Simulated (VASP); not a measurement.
# SiC (P2_1) in VASP: further runs

SiC is run at these levels: r2SCAN; tasks: single point.

All numbers are computed with VASP 6.6.1; they aren't measurements. Logs are shortened: lines on timing, memory, paths and dates and some standing lists are left out, and cuts for length are marked.

## (1) The cell of the first run

The structure is monoclinic, space group P2_1 (No. 4). Conventional cell: a = 3.075 Å, b = 5.048 Å, c = 10.671 Å, α = 90.00°, β = 93.30°, γ = 90.00°. Si (site symmetry 1) has 4 C at 1.88 to 1.90 Å within 2.5 Å. Si (site symmetry 1) has 4 C at 1.88 to 1.98 Å within 2.5 Å. Within 2.5 Å of Si (site symmetry 1) lie 4 C at 1.88 to 1.90 Å. Within 2.5 Å of Si (site symmetry 1) lie 4 C at 1.88 to 1.90 Å. Within 2.5 Å of C (site symmetry 1) lie 4 Si at 1.88 to 1.90 Å. C (site symmetry 1) has 4 Si at 1.88 to 1.98 Å within 2.5 Å. Within 2.5 Å of C (site symmetry 1) lie 4 Si at 1.88 to 1.90 Å. Within 2.5 Å of C (site symmetry 1) lie 4 Si at 1.88 to 1.90 Å.

## (2) Single point, r2SCAN (the part above a cut slid along it)

POSCAR

```
SiC
1.0
    1.5375975033     -2.6631969973      0.0000000000
    0.0000000000      0.0000000000     -5.0481668562
    9.5331045205      4.7937545952      0.0000000000
Si C
8 8
Direct
    0.3333333333      0.9953971175      0.8333333333
   -0.0166666667      0.9953971175      0.0833333333
    0.4333333333      0.9953971175      0.3333333333
   -0.1166666667      0.9953971175      0.5833333333
    0.8166666667      0.4953971175      0.9166666667
    0.4666666667      0.4953971175      0.1666666667
    0.9166666667      0.4953971175      0.4166666667
    0.3666666667      0.4953971175      0.6666666667
    0.3333333333      0.6196028825      0.8333333333
   -0.0166666667      0.6196028825      0.0833333333
    0.4333333333      0.6196028825      0.3333333333
   -0.1166666667      0.6196028825      0.5833333333
    0.8166666667      0.1196028825      0.9166666667
    0.4666666667      0.1196028825      0.1666666667
    0.9166666667      0.1196028825      0.4166666667
    0.3666666667      0.1196028825      0.6666666667
```

INCAR.step1

```
PREC = Accurate
ENCUT = 520
ISMEAR = 0
SIGMA = 0.05
LREAL = Auto
LASPH = T
NELM = 100
NBANDS = 46
GGA = PE
ALGO = Normal
EDIFF = 1E-4
LWAVE = T
LCHARG = F
```

INCAR.step2

```
PREC = Accurate
ENCUT = 520
EDIFF = 1E-6
ISMEAR = 0
SIGMA = 0.05
LREAL = Auto
LASPH = T
NELM = 100
ALGO = Normal
ISIF = 2
LWAVE = F
LCHARG = F
METAGGA = R2SCAN
LMIXTAU = T
NBANDS = 46
ISTART = 1
```

KPOINTS

```
Automatic mesh
0
Gamma
  7 5 2
```

Potentials or basis: VASP PAW PBE potentials, release 64 (Si, C).

Launch:

```sh
> cat potpaw_PBE.64/Si/POTCAR potpaw_PBE.64/C/POTCAR > POTCAR
> cp INCAR.step1 INCAR
> mpirun -np 1 vasp_std > vasp.out
> cp INCAR.step2 INCAR
> mpirun -np 1 vasp_std > vasp.out
```

OUTCAR:

```text
PREC = Accurate
   ENCUT = 520
   EDIFF = 1E-6
   ISMEAR = 0
   LREAL = Auto
   LASPH = T
   NELM = 100
   ISIF = 2
   METAGGA = R2SCAN
   ISTART = 1

 ion  position               nearest neighbor table
   1  0.333  0.995  0.833-  16 1.88  13 1.88  13 1.88   9 1.90   2 2.82   4 3.08   4 3.08   8 3.09
                             8 3.09   5 3.09   5 3.09   5 3.09   5 3.09
   2  0.983  0.995  0.083-  14 1.88  14 1.88  10 1.90  13 1.98   1 2.82   3 3.08   3 3.08   6 3.09
                             6 3.09   6 3.09   6 3.09   5 3.15   5 3.15
   3  0.433  0.995  0.333-  14 1.88  15 1.88  15 1.88  11 1.90   2 3.08   4 3.08   4 3.08   2 3.08
                             6 3.09   6 3.09   7 3.09   7 3.09   7 3.09   7 3.09
   4  0.883  0.995  0.583-  15 1.88  16 1.88  16 1.88  12 1.90   1 3.08   3 3.08   3 3.08   1 3.08
                             7 3.09   7 3.09   8 3.09   8 3.09   8 3.09   8 3.09
   5  0.817  0.495  0.917-   9 1.88   9 1.88  13 1.90  10 1.98   6 2.82   8 3.08   8 3.08   1 3.09
                             1 3.09   1 3.09   1 3.09   2 3.15   2 3.15
   6  0.467  0.495  0.167-  11 1.88  10 1.88  10 1.88  14 1.90   5 2.82   7 3.08   7 3.08   3 3.09
                             3 3.09   2 3.09   2 3.09   2 3.09   2 3.09
   7  0.917  0.495  0.417-  12 1.88  11 1.88  11 1.88  15 1.90   8 3.08   6 3.08   6 3.08   8 3.08
                             4 3.09   4 3.09   3 3.09   3 3.09   3 3.09   3 3.09
   8  0.367  0.495  0.667-   9 1.88  12 1.88  12 1.88  16 1.90   7 3.08   5 3.08   5 3.08   7 3.08
                             1 3.09   1 3.09   4 3.09   4 3.09   4 3.09   4 3.09
   9  0.333  0.620  0.833-   8 1.88   5 1.88   5 1.88   1 1.90
  10  0.983  0.620  0.083-   6 1.88   6 1.88   2 1.90   5 1.98
  11  0.433  0.620  0.333-   6 1.88   7 1.88   7 1.88   3 1.90
  12  0.883  0.620  0.583-   7 1.88   8 1.88   8 1.88   4 1.90
  13  0.817  0.120  0.917-   1 1.88   1 1.88   5 1.90   2 1.98
  14  0.467  0.120  0.167-   3 1.88   2 1.88   2 1.88   6 1.90
  15  0.917  0.120  0.417-   4 1.88   3 1.88   3 1.88   7 1.90
  16  0.367  0.120  0.667-   1 1.88   4 1.88   4 1.88   8 1.90

  LATTYP: Found a simple monoclinic cell.
 ALAT       =     3.0751950066
 B/A-ratio  =     1.6415761750
 C/A-ratio  =     3.4698703146
 COS(beta)  =    -0.0576390418

  Lattice vectors:

 A1 = (   1.5375975033,  -2.6631969973,   0.0000000000)
 A2 = (   0.0000000000,   0.0000000000,   5.0481668562)
 A3 = (  -9.5331045205,  -4.7937545952,   0.0000000000)

Analysis of symmetry for initial positions (statically):
=====================================================================
 Subroutine PRICEL returns:
 Original cell was already a primitive cell.

 Routine SETGRP: Setting up the symmetry group for a
 simple monoclinic supercell.

 Subroutine GETGRP returns: Found  2 space group operations
 (whereof  1 operations were pure point group operations)
 out of a pool of  4 trial point group operations.

The static configuration has the point symmetry C_1 .
 The point group associated with its full space group is C_2 .

Analysis of symmetry for dynamics (positions and initial velocities):
=====================================================================
 Subroutine PRICEL returns:
 Original cell was already a primitive cell.

 Routine SETGRP: Setting up the symmetry group for a
 simple monoclinic supercell.

 Subroutine GETGRP returns: Found  2 space group operations
 (whereof  1 operations were pure point group operations)
 out of a pool of  4 trial point group operations.

The dynamic configuration has the point symmetry C_1 .
 The point group associated with its full space group is C_2 .

 Subroutine INISYM returns: Found  2 space group operations
 (whereof  1 operations are pure point group operations),
 and found     1 'primitive' translations

----------------------------------------------------------------------------------------

                                     Primitive cell

  volume of cell :     165.3749

  direct lattice vectors                    reciprocal lattice vectors
     1.537597503 -2.663196997  0.000000000     0.146332183 -0.291003632  0.000000000
     0.000000000  0.000000000 -5.048166856     0.000000000  0.000000000 -0.198091709
     9.533104521  4.793754595  0.000000000     0.081295657  0.046936070  0.000000000

  length of vectors
     3.075195007  5.048166856 10.670527865     0.325724150  0.198091709  0.093872139

  position of ions in fractional coordinates (direct lattice)
     0.333333333  0.995397117  0.833333333
     0.983333333  0.995397117  0.083333333
[... 40 lines left out ...]
 generate k-points for:    7    5    2

 Generating k-lattice:

  Cartesian coordinates                     Fractional coordinates (reciprocal lattice)
     0.020904598 -0.041571947  0.000000000     0.142857143  0.000000000 -0.000000000
     0.000000000  0.000000000 -0.039618342     0.000000000  0.200000000  0.000000000
     0.040647829  0.023468035  0.000000000     0.000000000  0.000000000  0.500000000

  Length of vectors
     0.046532021  0.039618342  0.046936070

  Shift w.r.t. Gamma in fractional coordinates (k-lattice)
     0.000000000  0.000000000  0.000000000

 Subroutine IBZKPT returns following result:
 ===========================================

 Found     24 irreducible k-points:

 Following reciprocal coordinates:
            Coordinates               Weight
  0.000000  0.000000  0.000000      1.000000
  0.142857  0.000000  0.000000      2.000000
  0.285714  0.000000  0.000000      2.000000
  0.428571  0.000000  0.000000      2.000000
  0.000000  0.200000  0.000000      2.000000
  0.142857  0.200000  0.000000      4.000000
[... 16 lines left out ...]
  0.285714  0.400000  0.500000      4.000000
  0.428571  0.400000  0.500000      4.000000
   k-points           NKPTS =     24   k-points in BZ     NKDIM =     24   number of bands    NBANDS=     46
   number of dos      NEDOS =    301   number of ions     NIONS =     16
   total plane-waves  NPLWV =  76800
   dimension x,y,z NGX =    24 NGY =   40 NGZ =   80
   dimension x,y,z NGXF=    48 NGYF=   80 NGZF=  160
   ions per type =               8   8
   NGX,Y,Z   is equivalent  to a cutoff of  12.97, 13.17, 12.46 a.u.
   NGXF,Y,Z  is equivalent  to a cutoff of  25.95, 26.35, 24.93 a.u.
 SYSTEM =  unknown system
   PREC   = accura    normal or accurate (medium, high low for compatibility)
   ISTART =      1    job   : 0-new  1-cont  2-samecut
   ICHARG =      0    charge: 1-file 2-atom 10-const
   ISPIN  =      1    spin polarized calculation?
   LNONCOLLINEAR =      F non collinear calculations
   LSORBIT =      F    spin-orbit coupling
   LASPH  =      T    aspherical Exc in radial PAW
   ENCUT  =  520.0 eV  38.22 Ry    6.18 a.u.   5.72  9.39 19.84*2*pi/ulx,y,z
   NELM   =    100;   NELMIN=  2; NELMDL=  0     # of ELM steps
   EDIFF  = 0.1E-05   stopping-criterion for ELM
   LREAL  =      T    real-space projection
   EDIFFG = 0.1E-04   stopping-criterion for IOM
   NSW    =      0    number of steps for IOM
   IBRION =     -1    ionic relax: 0-MD 1-quasi-New 2-CG
   NFREE  =      0    steps in history (QN), initial steepest desc. (CG)
   ISIF   =      2    stress and relaxation
   ISYM   =      2    0-nonsym 1-usesym 2-fastsym
   POTIM  = 0.5000    time-step for ionic-motion
   TEBEG  =    0.0;   TEEND  =   0.0 temperature during run
   PSTRESS=    0.0 pullay stress
   NELECT =      64.0000    total number of electrons
   NUPDOWN=      -1.0000    fix difference up-down
   EMIN   =  10.00;   EMAX   =-10.00  energy-range for DOS
   EFERMI =   0.00;   METHOD = LEGACY
   ISMEAR =     0;   SIGMA  =   0.05  broadening in eV -4-tet -1-fermi 0-gaus
   EFERMI_NEDOS =   21; number of points for ismear=-14 and -15
   IALGO  =     38    algorithm
   IMIX   =      4    mixing-type and parameters
     AMIX     =   0.40;   BMIX     =  1.00
     AMIX_MAG =   1.60;   BMIX_MAG =  1.00
  volume/ion in A,a.u.               =      10.34        69.75
  Fermi-wavevector in a.u.,A,eV,Ry     =   1.193012  2.254466 19.364879  1.423278
  Thomas-Fermi vector in A             =   2.329037
   LORBIT       =      0    0 simple, 1 ext, 2 COOP (PROOUT), +10 PAW based schemes
   METAGGA = R2SCAN    functional components
   LHFCALC =     F    Hartree Fock is set to
   AEXX    =    0.0000 exact exchange contribution
   IVDW    =     0    specifies the selected vdW correction
   LEPSILON=     F    determine dielectric tensor
   LRPA    =     F    only Hartree local field effects (RPA)
 non-spin polarized calculation
 Gauss-broadening in eV      SIGMA  =   0.05
  energy-cutoff  :      520.00
  volume of cell :      165.37
 maximum number of plane-waves:      4470
 NGX is ok and might be reduce to    24

 number of electron      63.9999998 magnetization

 Free energy of the ion-electron system (eV)
  ---------------------------------------------------
  ext. energy  EPLUGINS =         0.00000000
  ---------------------------------------------------
  free energy    TOTEN  =      -153.28084109 eV

  energy without entropy =     -153.28084109  energy(sigma->0) =     -153.28084109

 E-fermi :   8.7821     XC(G=0): -11.9438

 val. band max:        8.5734038686   @ k =   0.0000   0.0000   0.0000
 cond. band min:      10.5769527539   @ k =   0.4286   0.0000   0.0000
 fundamental gap:      2.0035488853
 Fermi energy:         8.7821123309

 k-point     1 :       0.0000    0.0000    0.0000
  band No.  band energies     occupation
      1      -8.1932      2.00000
      2      -7.0956      2.00000
      3      -7.0833      2.00000
      4      -4.8022      2.00000
      5      -4.5601      2.00000
      6      -3.6860      2.00000
[... 1117 lines left out ...]
     43      14.6308      0.00000
     44      15.0488      0.00000
 [bands above 44 left out]

------------------------ aborting loop because EDIFF is reached ----------------------------------------

  FORCE on cell =-STRESS in cart. coord.  units (eV):
  Direction    XX          YY          ZZ          XY          YZ          ZX
  --------------------------------------------------------------------------------------
  -------------------------------------------------------------------------------------
  Total       -8.3395045      6.9166149     -0.9827325      7.2400758      0.0000000      0.0000000
  in kB      -80.7943861     67.0092156     -9.5208614     70.1429534      0.0000000      0.0000000
  external PRESSURE =      -7.7686773 kB  Pullay stress =       0.0000000 kB

 VOLUME and BASIS-vectors are now :
 -----------------------------------------------------------------------------
  energy-cutoff  :      520.00
  volume of cell :      165.37
      direct lattice vectors                 reciprocal lattice vectors
     1.537597503 -2.663196997  0.000000000     0.146332183 -0.291003632  0.000000000
     0.000000000  0.000000000 -5.048166856     0.000000000  0.000000000 -0.198091709
     9.533104521  4.793754595  0.000000000     0.081295657  0.046936070  0.000000000

 POSITION                                       TOTAL-FORCE (eV/Angst)
 -----------------------------------------------------------------------------------
      8.45679      3.10706     -5.02493        -0.239029     -0.165093      0.004925
      2.30640     -2.21933     -5.02493        -1.041609      1.391001      0.023516
      3.84399      0.44387     -5.02493        -0.011152      0.187216      0.004489
      6.91919      0.44387     -5.02493        -0.018464      0.037631     -0.001621
      9.99438      2.21933     -2.50085         1.041609     -1.391001      0.023516
      2.30640     -0.44387     -2.50085         0.239029      0.165093      0.004925
[... 8 lines left out ...]
      5.38159     -0.44387     -0.60378        -0.005615      0.004080     -0.002409
      6.91919      2.21933     -0.60378         0.076167     -0.194601     -0.001649
 -----------------------------------------------------------------------------------
    total drift:                                0.000030     -0.000075     -0.038832

  FREE ENERGIE OF THE ION-ELECTRON SYSTEM (eV)
  ---------------------------------------------------
  free  energy   TOTEN  =      -153.2808410871 eV

  energy  without entropy=     -153.2808410871  energy(sigma->0) =     -153.28084109
```

Wall time 19 min (1 thread of Intel Xeon 8259CL, shared host); peak memory 0.35 GiB.

Results:

| Item | Value |
| --- | --- |
| Free energy | -153.2808 eV |
| Pressure | -0.8 GPa |
| Largest force | 1.738 eV/Å |
| Band gap on the k mesh | 2.00 eV (least direct gap 2.95 eV) |

Forces in eV/Å, atoms in the order of the input:
```
Si  -0.239 -0.165  0.005
Si  -1.042  1.391  0.024
Si  -0.011  0.187  0.004
Si  -0.018  0.038 -0.002
Si   1.042 -1.391  0.024
Si   0.239  0.165  0.005
Si   0.018 -0.038 -0.002
Si   0.011 -0.187  0.004
C   -0.123 -0.352 -0.095
C   -1.026  1.098  0.068
C   -0.076  0.195 -0.002
C    0.006 -0.004 -0.002
C    1.026 -1.098  0.068
C    0.123  0.352 -0.095
C   -0.006  0.004 -0.002
C    0.076 -0.195 -0.002
```

Stress tensor (GPa, compression positive):
```
-8.08  7.01  0.00
 7.01  6.70  0.00
 0.00  0.00 -0.95
```

Levels at points of the mesh, in eV from the valence-band top:
```csv
k point,band 28,band 29,band 30,band 31,band 32,band 33,band 34,band 35,band 36,band 37
"(0.00, 0.00, 0.00)",-1.21,-0.92,-0.59,-0.54,0.00,2.95,3.67,4.16,4.21,4.59
"(0.00, 0.00, 0.50)",-1.28,-0.79,-0.71,-0.53,-0.43,3.11,3.35,4.18,4.65,4.78
```

Caveat: the cell differs from its parent crystal (the part above a cut slid along it); the stress differs along the axes, from -8 to 7 GPa; the PAW data sets were made with another functional, which shifts forces and pressure a little. A k mesh can miss the band edges.

## (3) Single point, r2SCAN (the part above a cut slid along it)

POSCAR

```
SiC
1.0
    1.5375975033     -2.6631969973      0.0000000000
    0.0000000000      0.0000000000     -5.0481668562
    9.8406240211      4.2611151958      0.0000000000
Si C
8 8
Direct
    0.1666666667      0.9953971175      0.8333333333
   -0.0333333333      0.9953971175      0.0833333333
    0.3666666667      0.9953971175      0.3333333333
   -0.2333333333      0.9953971175      0.5833333333
    0.6333333333      0.4953971175      0.9166666667
    0.4333333333      0.4953971175      0.1666666667
    0.8333333333      0.4953971175      0.4166666667
    0.2333333333      0.4953971175      0.6666666667
    0.1666666667      0.6196028825      0.8333333333
   -0.0333333333      0.6196028825      0.0833333333
    0.3666666667      0.6196028825      0.3333333333
   -0.2333333333      0.6196028825      0.5833333333
    0.6333333333      0.1196028825      0.9166666667
    0.4333333333      0.1196028825      0.1666666667
    0.8333333333      0.1196028825      0.4166666667
    0.2333333333      0.1196028825      0.6666666667
```

INCAR.step1

```
SYSTEM = SiC
ALGO     = Normal         ! electronic algorithm
EDIFF    = 1E-4           ! SCF threshold, eV
ENCUT    = 520            ! plane-wave cutoff, eV
GGA      = PE             ! functional
ISMEAR   = 0              ! smearing method
LASPH    = .True.         ! aspherical terms in the spheres
LCHARG   = .False.        ! write CHGCAR
LREAL    = Auto         
LWAVE    = .True.         ! write WAVECAR
NBANDS   = 46             ! bands
NELM     = 100            ! most SCF steps
PREC     = Accurate       ! precision mode
SIGMA    = 0.05           ! smearing width, eV
```

INCAR.step2

```
SYSTEM = SiC
ALGO     = Normal         ! electronic algorithm
EDIFF    = 1E-7           ! SCF threshold, eV
ENCUT    = 520            ! plane-wave cutoff, eV
ISIF     = 2              ! what is computed and relaxed
ISMEAR   = 0              ! smearing method
ISTART   = 1            
LASPH    = .True.         ! aspherical terms in the spheres
LCHARG   = .False.        ! write CHGCAR
LMIXTAU  = .True.       
LREAL    = Auto         
LWAVE    = .False.        ! write WAVECAR
METAGGA  = R2SCAN         ! meta-GGA
NBANDS   = 46             ! bands
NELM     = 100            ! most SCF steps
PREC     = Accurate       ! precision mode
SIGMA    = 0.05           ! smearing width, eV
```

KPOINTS

```
k-points
0
Gamma
  7 5 2
  0 0 0
```

Potentials or basis: VASP PAW PBE potentials, release 64 (Si, C).

Launch:

```sh
> cat potpaw_PBE.64/Si/POTCAR potpaw_PBE.64/C/POTCAR > POTCAR
> cp INCAR.step1 INCAR
> mpirun -np 1 vasp_std > vasp.out
> cp INCAR.step2 INCAR
> mpirun -np 1 vasp_std > vasp.out
```

It took 17 min on 1 thread of Intel Xeon 8259CL, shared host; peak memory 0.35 GiB.

The run converged. Its results:

| Property | Result |
| --- | --- |
| Free energy | -150.6937 eV |
| Pressure | -1.7 GPa |
| Largest force | 1.408 eV/Å |
| Band gap on the k mesh | 1.17 eV (least direct gap 2.06 eV) |

Forces on the atoms (eV/Å):
```
Si  -0.437 -0.209  0.080
Si  -0.790  1.122  0.317
Si   0.151  0.239 -0.027
Si  -0.026  0.032  0.010
Si   0.790 -1.122  0.317
Si   0.437  0.209  0.080
Si   0.026 -0.032  0.010
Si  -0.151 -0.239 -0.027
C   -0.698 -0.650 -0.200
C   -0.588  1.001 -0.166
C   -0.035  0.197 -0.022
C   -0.016 -0.022  0.008
C    0.588 -1.001 -0.166
C    0.698  0.650 -0.200
C    0.016  0.022  0.008
C    0.035 -0.197 -0.022
```

Stress tensor (GPa, compression positive):
```
-3.68 10.83  0.00
10.83  2.09  0.00
 0.00  0.00 -3.43
```

Levels at points of the mesh, in eV from the valence-band top:
| k point | band 30 | band 31 | band 32 | band 33 | band 34 | band 35 |
| --- | --- | --- | --- | --- | --- | --- |
| (0.00, 0.00, 0.00) | -0.71 | -0.70 | 0.00 | 2.17 | 3.08 | 4.04 |
| (0.00, 0.00, 0.50) | -0.84 | -0.62 | -0.60 | 2.21 | 3.35 | 3.81 |

Caveat: the cell differs from its parent crystal (the part above a cut slid along it); the stress differs along the axes, from -4 to 2 GPa; the PAW data sets were made with another functional, which shifts forces and pressure a little.

(Continued in part 2 of 2.)
